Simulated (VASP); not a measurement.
Write the native input for VASP 6.6.1 that does the following.

| Property | Result |
| --- | --- |
| Task | single point |
| Functional | r2SCAN |
| Potentials or basis | VASP PAW PBE potentials, release 64 (Sn_d) |
| Cutoff | 520 eV |
| k mesh | 14 × 14 × 14 |
| Occupations | fermi-dirac, width 0.1 eV |
| Spin | no spin polarisation |
| Dipole correction | no |
| Further INCAR settings | ALGO = Normal; EDIFF = 1e-06; NBANDS = 21 |

Crystal: Sn.

```
Sn
1.0
     0.00000    3.14706    3.14706
     3.14706    0.00000    3.14706
     3.14706    3.14706    0.00000
Sn
2
Direct
  0.50000 0.50000 0.50000
  0.75000 0.75000 0.75000
```

This isn't the form of Sn at room conditions, which is tetragonal (white tin).

These files were run (other wordings do the same):

POSCAR

```
Sn
1.0
    0.0000000000      3.1470562685      3.1470562685
    3.1470562685      0.0000000000      3.1470562685
    3.1470562685      3.1470562685      0.0000000000
Sn
2
Direct
    0.5000000000      0.5000000000      0.5000000000
    0.7500000000      0.7500000000      0.7500000000
```

INCAR.step1

```
ALGO = Normal
EDIFF = 1E-4
ENCUT = 520
GGA = PE
ISMEAR = -1
LASPH = True
LCHARG = False
LREAL = False
LWAVE = True
NBANDS = 21
NELM = 100
PREC = Accurate
SIGMA = 0.1
```

INCAR.step2

```
ALGO = Normal
EDIFF = 1E-6
ENCUT = 520
ISIF = 2
ISMEAR = -1
ISTART = 1
LASPH = True
LCHARG = False
LMIXTAU = True
LREAL = False
LWAVE = False
METAGGA = R2SCAN
NBANDS = 21
NELM = 100
PREC = Accurate
SIGMA = 0.1
```

KPOINTS

```
k-points
0
Gamma
  14 14 14
```

Potentials or basis: VASP PAW PBE potentials, release 64 (Sn_d).

Command:

```bash
$ cat potpaw_PBE.64/Sn_d/POTCAR > POTCAR
$ cp INCAR.step1 INCAR
$ mpirun -np 1 vasp_std > vasp.out
$ cp INCAR.step2 INCAR
$ mpirun -np 1 vasp_std > vasp.out
```

It gave:

- Pressure: 7.4 GPa
- Band gap on the k mesh: 0.33 eV

Caveat: the cell stands under pressure; the PAW data sets were made with another functional, which shifts forces and pressure a little; spin-orbit coupling is left out, which moves the levels of the heavy elements.

Wall time 5.9 min on 1 thread of Intel(R) Xeon(R) Platinum 8488C (Sapphire Rapids) (shared host), peak memory 0.28 GiB.
